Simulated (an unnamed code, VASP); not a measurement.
## One calculation of LiTlS2, two programs

POSCAR

```
LiTlS2
1.0
    4.0644549585      0.0000000000      0.0000000000
   -2.0322274792      3.5199212466      0.0000000000
    0.0000000000      0.0000000000      6.5058166760
Li Tl S
1 1 2
Direct
    0.3333333333      0.6666666667     -0.0313393470
    0.6666666667      0.3333333333      0.5300439929
    0.3333333333      0.6666666667      0.3514821727
    0.6666666667      0.3333333333      0.8998131815
```

INCAR.step1

```
SYSTEM = LiTlS2
PREC     = Accurate       ! precision mode
ENCUT    = 520            ! plane-wave cutoff, eV
ISMEAR   = -1             ! smearing method
SIGMA    = 0.02           ! smearing width, eV
LREAL    = .FALSE.        ! projectors in reciprocal space
LASPH    = .TRUE.         ! aspherical terms in the spheres
NELM     = 100            ! most SCF steps
NBANDS   = 22             ! bands
GGA      = PE             ! functional
ALGO     = Normal         ! electronic algorithm
EDIFF    = 1E-4           ! SCF threshold, eV
LWAVE    = .TRUE.         ! write WAVECAR
LCHARG   = .FALSE.        ! write CHGCAR
```

File INCAR.step2:

```
SYSTEM = LiTlS2
PREC     = Accurate       ! precision mode
ENCUT    = 520            ! plane-wave cutoff, eV
EDIFF    = 1E-6           ! SCF threshold, eV
ISMEAR   = -1             ! smearing method
SIGMA    = 0.02           ! smearing width, eV
LREAL    = .FALSE.        ! projectors in reciprocal space
LASPH    = .TRUE.         ! aspherical terms in the spheres
NELM     = 100            ! most SCF steps
ALGO     = Normal         ! electronic algorithm
ISIF     = 2              ! what is computed and relaxed
LWAVE    = .FALSE.        ! write WAVECAR
LCHARG   = .FALSE.        ! write CHGCAR
METAGGA  = R2SCAN         ! meta-GGA
LMIXTAU  = .TRUE.       
NBANDS   = 22             ! bands
ISTART   = 1
```

Contents of KPOINTS:

```
regular mesh
0
G
  12 12 4
  0 0 0
```

Input for the unnamed code:

```yaml
crystal:
  lattice:
    - [4.0644549585, 0.0, 0.0]
    - [-2.0322274792, 3.5199212466, 0.0]
    - [0.0, 0.0, 6.505816676]
  atoms:
    - { symbol: Li, position: [0.3333333333, 0.6666666667, -0.031339347] }
    - { symbol: Tl, position: [0.6666666667, 0.3333333333, 0.5300439929] }
    - { symbol: S, position: [0.3333333333, 0.6666666667, 0.3514821727] }
    - { symbol: S, position: [0.6666666667, 0.3333333333, 0.8998131815] }
kpoints:
  mp_grid: { grid: [12, 12, 4] }
  band_path:
    path:
      - [0.0, 0.0, 0.0]
      - [0.5, 0.0, 0.0]
      - [0.3333333333, 0.3333333333, 0.0]
      - [0.0, 0.0, 0.5]
      - [0.5, 0.0, 0.5]
      - [0.3333333333, 0.3333333333, 0.5]
    npoints: 1
hamiltonian:
  xc: r2scan
scf:
  occupations: { method: fermi_dirac, width: 0.02 }
  n_extra_bands: 5
output:
  forces: true
  stress: true
  eigenvalues: true
```

Change from the starting cell: uniaxial_z strain -2.8%.

Alike in both runs: task single point; functional r2SCAN; k mesh 12 × 12 × 4; occupations fermi-dirac, width 0.02 eV; no spin polarisation.

```csv
,VASP,unnamed code
version,VASP 6.6.1,unnamed code
potentials or method,"VASP PAW PBE potentials, release 64 (Li_sv, Tl_d, S)","plane waves, PAW"
plane-wave cutoff (eV),520,500
valence electrons in the cell,28,28
```

VASP gave:

- rms of the force components (eV/Å): 0.013

Problem. Estimate the unnamed code's values.

Solution. rms of the force components (eV/Å): 0.001.

VASP's potentials were made for PBE, not for r2SCAN. Atom by atom the forces differ by 0.014 eV/Å (rms over components). The functional is the same, so the differences come from potentials, cutoffs and numerics.

Spin-orbit coupling is off throughout. Noted on VASP's run: the cutoff is under 1.25 times that of the potentials, so the pressure is a little rough.
